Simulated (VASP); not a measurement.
The system is Te2Mo, a slab with vacuum.

```
Mo Te
1.0
     3.56136    0.00000    0.00000
    -1.78068    3.08423    0.00000
     0.00000    0.00000   31.53418
Mo Te
1 2
Direct
  0.33333 0.66667 0.28540
  0.66667 0.33333 0.34214
  0.66667 0.33333 0.22867
```

Base run:

| Quantity | Value |
| --- | --- |
| Program | VASP 6.6.1 |
| Functional | PBE |
| Potentials or basis | VASP PAW PBE potentials, release 64 (Mo_sv, Te) |
| Cutoff | 400 eV |
| k mesh | 5 × 5 × 1 |
| Occupations | gaussian, width 0.01 eV |
| Spin | no spin polarisation |

Its results: band gap on the k mesh 1.45 eV; largest force 0.236 eV/Å.

Task: After a change of settings the same cell gave: band gap on the k mesh 1.70 eV (least direct gap 1.72 eV); largest force 0.250 eV/Å. Which change was it?
A. k mesh from 5 × 5 × 1, through Γ to 6 × 6 × 1, shifted; further incar settings from ALGO = Normal; EDIFF = 1e-06; NBANDS = 20; NELMDL = -8 to ALGO = Normal; EDIFF = 1e-06; NBANDS = 20; ISYM = 0; NELMDL = -8
B. k mesh from 5 × 5 × 1 to 4 × 4 × 1
C. k mesh from 5 × 5 × 1 to 6 × 6 × 1; occupations from gaussian, width 0.01 eV to fermi-dirac, width 0.2 eV

Result: B.

Caveats: some runs use coarse meshes; spin-orbit coupling is left out, which moves the levels of the heavy elements.

Run times: 5 timed runs behind this (PBE single point; inputs of 3 atoms) needed 37 s to 5.1 min of wall time each (median 57 s), on one MPI rank of Intel Xeon 8481C. Launch command: `mpirun -np 1 vasp_std > vasp.out`. The hosts were shared with other jobs.
